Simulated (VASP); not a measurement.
# TaTeSe in VASP: a series of runs, part 2 of 2

VASP 6.6.1. Earlier steps stand in the parts before.

**5. Single point, PBE+D3(BJ)**

This run uses another cell than the first one.

INCAR

```
ALGO = Normal
DIPOL = 0.5 0.5 0.500
EDIFF = 1E-6
ENCUT = 400
GGA = PE
GGA_COMPAT = F
IDIPOL = 3
ISIF = 2
ISMEAR = 0
IVDW = 12
LASPH = T
LCHARG = T
LDIPOL = T
LELF = T
LREAL = F
LVACPOTAV = T
LVHAR = T
LWAVE = F
NBANDS = 18
NELM = 120
NELMDL = -8
PREC = Accurate
SIGMA = 0.1
```

KPOINTS

```
k-points
0
Gamma
  15 15 1
```

POSCAR

```
TaTeSe
1.0
    3.5490000000      0.0000000000      0.0000000000
   -1.7745000000      3.0735241580      0.0000000000
    0.0000000000      0.0000000000     32.0000000000
Ta Se Te
1 1 1
Direct
    0.0000000000      0.0000000000      0.5032452122
    0.3333333333      0.6666666667      0.5540592090
    0.6666666667      0.3333333333      0.4427779590
```

Potentials or basis: VASP PAW PBE potentials, release 64 (Ta_pv, Se, Te).

On the command line:

```console
$ cat potpaw_PBE.64/Ta_pv/POTCAR potpaw_PBE.64/Se/POTCAR potpaw_PBE.64/Te/POTCAR > POTCAR
$ mpirun -np 1 vasp_std > vasp.out
```

OUTCAR:

```text
EDIFF = 1E-6
   ENCUT = 400
   GGA = PE
   ISIF = 2
   ISMEAR = 0
   IVDW = 12
   LASPH = T
   LREAL = F
   NELM = 120
   NELMDL = -8
   PREC = Accurate
 IVDW          = 12

 ion  position               nearest neighbor table
   1  0.000  0.000  0.503-   2 2.62   2 2.62   2 2.62   3 2.82   3 2.82   3 2.82
   2  0.333  0.667  0.554-   1 2.62   1 2.62   1 2.62
   3  0.667  0.333  0.443-   1 2.82   1 2.82   1 2.82

  LATTYP: Found a hexagonal cell.
 ALAT       =     3.5490000000
 C/A-ratio  =     9.0166244012

  Lattice vectors:

 A1 = (   3.5490000000,   0.0000000000,   0.0000000000)
 A2 = (  -1.7745000000,   3.0735241580,   0.0000000000)
 A3 = (   0.0000000000,   0.0000000000,  32.0000000000)

Analysis of symmetry for initial positions (statically):
=====================================================================
 Subroutine PRICEL returns:
 Original cell was already a primitive cell.

 Routine SETGRP: Setting up the symmetry group for a
 hexagonal supercell.

 Subroutine GETGRP returns: Found  6 space group operations
 (whereof  6 operations were pure point group operations)
 out of a pool of 24 trial point group operations.

The static configuration has the point symmetry C_3v.

Analysis of symmetry for dynamics (positions and initial velocities):
=====================================================================
 Subroutine PRICEL returns:
 Original cell was already a primitive cell.

 Routine SETGRP: Setting up the symmetry group for a
 hexagonal supercell.

 Subroutine GETGRP returns: Found  6 space group operations
 (whereof  6 operations were pure point group operations)
 out of a pool of 24 trial point group operations.

The dynamic configuration has the point symmetry C_3v.

 Subroutine INISYM returns: Found  6 space group operations
 (whereof  6 operations are pure point group operations),
 and found     1 'primitive' translations

----------------------------------------------------------------------------------------

                                     Primitive cell

  volume of cell :     349.0540

  direct lattice vectors                    reciprocal lattice vectors
     3.549000000  0.000000000  0.000000000     0.281769513  0.162679704  0.000000000
    -1.774500000  3.073524158  0.000000000     0.000000000  0.325359408  0.000000000
     0.000000000  0.000000000 32.000000000     0.000000000  0.000000000  0.031250000

  length of vectors
     3.549000000  3.549000000 32.000000000     0.325359408  0.325359408  0.031250000

  position of ions in fractional coordinates (direct lattice)
     0.000000000  0.000000000  0.503245212
     0.333333333  0.666666667  0.554059209
     0.666666667  0.333333333  0.442777959

  ion indices of the primitive-cell ions
   primitive index   ion index
                 1           1
                 2           2
                 3           3

----------------------------------------------------------------------------------------

 KPOINTS: k-points

Automatic generation of k-mesh.
 Grid dimensions read from file:
 generate k-points for:   15   15    1

 Generating k-lattice:

  Cartesian coordinates                     Fractional coordinates (reciprocal lattice)
     0.018784634  0.010845314  0.000000000     0.066666667  0.000000000  0.000000000
     0.000000000  0.021690627  0.000000000     0.000000000  0.066666667  0.000000000
     0.000000000  0.000000000  0.031250000     0.000000000  0.000000000  1.000000000

  Length of vectors
     0.021690627  0.021690627  0.031250000

  Shift w.r.t. Gamma in fractional coordinates (k-lattice)
     0.000000000  0.000000000  0.000000000

 Subroutine IBZKPT returns following result:
 ===========================================

 Found     27 irreducible k-points:

 Following reciprocal coordinates:
            Coordinates               Weight
  0.000000  0.000000  0.000000      1.000000
  0.066667  0.000000  0.000000      6.000000
  0.133333  0.000000  0.000000      6.000000
  0.200000  0.000000  0.000000      6.000000
  0.266667  0.000000  0.000000      6.000000
  0.333333  0.000000  0.000000      6.000000
[... 16 lines left out ...]
  0.333333  0.200000  0.000000     12.000000
  0.400000  0.200000  0.000000      6.000000
 [... further k-points ...]
   k-points           NKPTS =     27   k-points in BZ     NKDIM =     27   number of bands    NBANDS=     18
   number of dos      NEDOS =    301   number of ions     NIONS =      3
   total plane-waves  NPLWV = 120960
   dimension x,y,z NGX =    24 NGY =   24 NGZ =  210
   dimension x,y,z NGXF=    48 NGYF=   48 NGZF=  420
   ions per type =               1   1   1
   NGX,Y,Z   is equivalent  to a cutoff of  11.24, 11.24, 10.91 a.u.
   NGXF,Y,Z  is equivalent  to a cutoff of  22.48, 22.48, 21.82 a.u.
 SYSTEM =  unknown system
   PREC   = accura    normal or accurate (medium, high low for compatibility)
   ISTART =      0    job   : 0-new  1-cont  2-samecut
   ICHARG =      2    charge: 1-file 2-atom 10-const
   ISPIN  =      1    spin polarized calculation?
   LNONCOLLINEAR =      F non collinear calculations
   LSORBIT =      F    spin-orbit coupling
   LASPH  =      T    aspherical Exc in radial PAW
   ENCUT  =  400.0 eV  29.40 Ry    5.42 a.u.   5.79  5.79 52.18*2*pi/ulx,y,z
   NELM   =    120;   NELMIN=  2; NELMDL= -8     # of ELM steps
   EDIFF  = 0.1E-05   stopping-criterion for ELM
   LREAL  =      F    real-space projection
   EDIFFG = 0.1E-04   stopping-criterion for IOM
   NSW    =      0    number of steps for IOM
   IBRION =     -1    ionic relax: 0-MD 1-quasi-New 2-CG
   NFREE  =      0    steps in history (QN), initial steepest desc. (CG)
   ISIF   =      2    stress and relaxation
   ISYM   =      2    0-nonsym 1-usesym 2-fastsym
   POTIM  = 0.5000    time-step for ionic-motion
   TEBEG  =    0.0;   TEEND  =   0.0 temperature during run
   PSTRESS=    0.0 pullay stress
   NELECT =      23.0000    total number of electrons
   NUPDOWN=      -1.0000    fix difference up-down
   EMIN   =  10.00;   EMAX   =-10.00  energy-range for DOS
   EFERMI =   0.00;   METHOD = LEGACY
   ISMEAR =     0;   SIGMA  =   0.10  broadening in eV -4-tet -1-fermi 0-gaus
   EFERMI_NEDOS =   21; number of points for ismear=-14 and -15
   IALGO  =     38    algorithm
   IMIX   =      4    mixing-type and parameters
     AMIX     =   0.40;   BMIX     =  1.00
     AMIX_MAG =   1.60;   BMIX_MAG =  1.00
  volume/ion in A,a.u.               =     116.35       785.18
  Fermi-wavevector in a.u.,A,eV,Ry     =   0.661231  1.249546  5.948828  0.437227
  Thomas-Fermi vector in A             =   1.733926
   LORBIT       =      0    0 simple, 1 ext, 2 COOP (PROOUT), +10 PAW based schemes
   GGA     = PE    functional components
   LHFCALC =     F    Hartree Fock is set to
   AEXX    =    0.0000 exact exchange contribution
   IVDW    =    12    specifies the selected vdW correction
   LEPSILON=     F    determine dielectric tensor
   LRPA    =     F    only Hartree local field effects (RPA)
 non-spin polarized calculation
 Gauss-broadening in eV      SIGMA  =   0.10
  energy-cutoff  :      400.00
  volume of cell :      349.05
 maximum number of plane-waves:      6384
 NGX is ok and might be reduce to    24
   NGX = 11   NGY = 11   NGZ =105

 number of electron      23.0000004 magnetization

 dipolmoment           0.000000      0.000000      0.030362 electrons x Angstroem

 Free energy of the ion-electron system (eV)
  ---------------------------------------------------
  ext. energy  EPLUGINS =         0.00000000
  ---------------------------------------------------
  free energy    TOTEN  =       -20.04591799 eV

  energy without entropy =      -20.02934223  energy(sigma->0) =      -20.03763011

 E-fermi :  -2.2822     XC(G=0):  -2.5165

 val. band max:       -2.2896886362   @ k =   0.3333   0.1333   0.0000
 cond. band min:      -2.2498715962   @ k =   0.1333   0.0667   0.0000
 fundamental gap:      0.0398170400
 Fermi energy:        -2.2821739822

 k-point     1 :       0.0000    0.0000    0.0000
  band No.  band energies     occupation
      1     -37.4575      2.00000
      2     -37.4575      2.00000
      3     -37.4132      2.00000
      4     -16.3387      2.00000
      5     -14.8040      2.00000
      6      -8.0963      2.00000
[... 481 lines left out ...]
      5     -13.0749      2.00000
      6      -7.9654      2.00000
[... 10 lines left out ...]
     17       2.8474      0.00000
     18       3.5638      0.00000

 [... further k-points ...]

------------------------ aborting loop because EDIFF is reached ----------------------------------------

 Edisp (eV)   -1.01585

 E8    (eV) :    -0.5020

  FORCE on cell =-STRESS in cart. coord.  units (eV):
  Direction    XX          YY          ZZ          XY          YZ          ZX
  --------------------------------------------------------------------------------------
  -------------------------------------------------------------------------------------
  Total      -0.59118    -0.59118    -1.22344     0.00000     0.00000    -0.00000
  in kB      -2.71357    -2.71357    -5.61567     0.00000     0.00000    -0.00000
  external pressure =       -3.68 kB  Pullay stress =        0.00 kB

 VOLUME and BASIS-vectors are now :
 -----------------------------------------------------------------------------
  energy-cutoff  :      400.00
  volume of cell :      349.05
      direct lattice vectors                 reciprocal lattice vectors
     3.549000000  0.000000000  0.000000000     0.281769513  0.162679704  0.000000000
    -1.774500000  3.073524158  0.000000000     0.000000000  0.325359408  0.000000000
     0.000000000  0.000000000 32.000000000     0.000000000  0.000000000  0.031250000

 POSITION                                       TOTAL-FORCE (eV/Angst)
 -----------------------------------------------------------------------------------
      0.00000      0.00000     16.10385         0.000000     -0.000000     -0.064074
     -0.00000      2.04902     17.72989        -0.000000      0.000000     -0.302515
      1.77450      1.02451     14.16889         0.000000     -0.000000      0.366590
 -----------------------------------------------------------------------------------
    total drift:                                0.000000     -0.000000     -0.000674

  FREE ENERGIE OF THE ION-ELECTRON SYSTEM (eV)
  ---------------------------------------------------
  free  energy   TOTEN  =       -21.0617661691 eV

  energy  without entropy=      -21.0451904061  energy(sigma->0) =      -21.05347829

 vacuum level on the upper side and lower side of the slab         2.409         1.905
```

stdout:

```text
POSCAR found type information on POSCAR TaSeTe
 POSCAR found :  3 types and       3 ions
 scaLAPACK will be used
 LDA part: xc-table for (Slater+PW92), standard interpolation
 POSCAR, INCAR and KPOINTS ok, starting setup
 FFT: planning ... GRIDC
 FFT: planning ... GRID_SOFT
 FFT: planning ... GRID
 WAVECAR not read
 entering main loop
 -----------------------------------------------------------------------------
|                                                                             |
|           W    W    AA    RRRRR   N    N  II  N    N   GGGG   !!!           |
|           W    W   A  A   R    R  NN   N  II  NN   N  G    G  !!!           |
|           W    W  A    A  R    R  N N  N  II  N N  N  G       !!!           |
|           W WW W  AAAAAA  RRRRR   N  N N  II  N  N N  G  GGG   !            |
|           WW  WW  A    A  R   R   N   NN  II  N   NN  G    G                |
|           W    W  A    A  R    R  N    N  II  N    N   GGGG   !!!           |
|                                                                             |
|     Did not find any points to average over, which means that no vacuum     |
|     field-free region was found. Please increase the size of  your cell     |
|     in the dimension of the dipole correction to obtain accurate            |
|     workfunction values.                                                    |
|                                                                             |
 -----------------------------------------------------------------------------
```

Wall time 2.6 min (1 thread of Intel Xeon 8481C, shared host); peak memory 0.42 GiB.

Results:

| Item | Value |
| --- | --- |
| Free energy | -21.0618 eV |
| Largest force | 0.367 eV/Å |
| Band gap on the k mesh | zero (an odd number of electrons rules out a gap without spin polarisation) |
| Dispersion energy per atom | -0.339 eV |

Forces in eV/Å, atoms in the order of the input:
```
Ta   0.000  0.000 -0.064
Se   0.000  0.000 -0.303
Te   0.000  0.000  0.367
```

Levels at points of the mesh, in eV from the Fermi level:
| k point | band 9 | band 10 | band 11 | band 12 | band 13 | band 14 |
| --- | --- | --- | --- | --- | --- | --- |
| (0.00, 0.00, 0.00) | -2.63 | -0.02 | 0.25 | 0.25 | 0.73 | 0.73 |

Caveat: spin-orbit coupling is left out, which moves the levels of the heavy elements; an odd number of electrons without spin polarisation forces a metal; a magnetic or distorted state may lie lower.

**6. Single point, PBE+D3(BJ)**

This run uses another cell than the first one.

INCAR

```
PREC = Accurate
ENCUT = 400
EDIFF = 1E-6
ISMEAR = 0
SIGMA = 0.1
LREAL = F
LASPH = T
NELM = 120
ALGO = Normal
ISIF = 2
LWAVE = F
LCHARG = F
LDIPOL = T
IDIPOL = 3
DIPOL = 0.5 0.5 0.500
GGA = PE
IVDW = 12
NBANDS = 18
GGA_COMPAT = F
NELMDL = -8
```

KPOINTS

```
Automatic mesh
0
Gamma
  15 15 1
```

POSCAR

```
TaTeSe
1.0
    3.5490000000      0.0000000000      0.0000000000
   -1.7745000000      3.0735241580      0.0000000000
    0.0000000000      0.0000000000     32.0000000000
Ta Se Te
1 1 1
Direct
    0.0000000000      0.0000000000      0.5029985269
    0.3333333333      0.6666666667      0.5512154590
    0.6666666667      0.3333333333      0.4456217090
```

Potentials or basis: VASP PAW PBE potentials, release 64 (Ta_pv, Se, Te).

On the command line:

```console
$ cat potpaw_PBE.64/Ta_pv/POTCAR potpaw_PBE.64/Se/POTCAR potpaw_PBE.64/Te/POTCAR > POTCAR
$ mpirun -np 1 vasp_std > vasp.out
```

Wall time 2.6 min (1 thread of Intel Xeon 8481C, shared host); peak memory 0.42 GiB.

It converged, with:

```yaml
Free_energy: -21.0208 eV
Largest_force: 0.905 eV/Å
Band_gap_on_the_k_mesh: zero (an odd number of electrons rules out a gap without spin polarisation)
Dispersion_energy_per_atom: -0.345 eV
```

Forces on the atoms (eV/Å):
```
Ta   0.000  0.000  0.151
Se   0.000  0.000  0.754
Te   0.000  0.000 -0.905
```

Levels at points of the mesh, in eV from the Fermi level:
| k point | band 8 | band 9 | band 10 | band 11 | band 12 | band 13 | band 14 | band 15 |
| --- | --- | --- | --- | --- | --- | --- | --- | --- |
| (0.00, 0.00, 0.00) | -3.09 | -2.53 | 0.09 | 0.09 | 0.14 | 0.57 | 0.57 | 3.49 |

Caveat: spin-orbit coupling is left out, which moves the levels of the heavy elements; an odd number of electrons without spin polarisation forces a metal; a magnetic or distorted state may lie lower.

**7. Overview**

| cell | gap on the mesh (eV) | largest force (eV/Å) |
| --- | --- | --- |
| a = 3.644, b = 3.644, c = 32.000 Å, angles 90.0, 90.0, 120.0°, 3 atoms, atomic positions A | none | 0.34 |
| a = 3.455, b = 3.455, c = 32.000 Å, angles 90.0, 90.0, 120.0°, 3 atoms, atomic positions B | none | 0.73 |
| a = 3.596, b = 3.596, c = 32.000 Å, angles 90.0, 90.0, 120.0°, 3 atoms, atomic positions C | none | 1.08 |
| a = 3.549, b = 3.549, c = 32.000 Å, angles 90.0, 90.0, 120.0°, 3 atoms, atomic positions D | none | 0.37 |
| a = 3.549, b = 3.549, c = 32.000 Å, angles 90.0, 90.0, 120.0°, 3 atoms, atomic positions A | none | 0.91 |

Alike in all rows: task single point; level PBE+D3(BJ); potentials or basis VASP PAW PBE potentials, release 64 (Ta_pv, Se, Te); no spin polarisation; k mesh 15 × 15 × 1; cutoff (eV) 400; smearing gaussian 0.1 eV.

Caveats: spin-orbit coupling is left out, which moves the levels of the heavy elements; an odd number of electrons without spin polarisation forces a metal; a magnetic or distorted state may lie lower.

Absolute energies hang on the potentials; compare differences alone.

The gap in the log of VASP goes by the Fermi energy; the results here count the filled bands.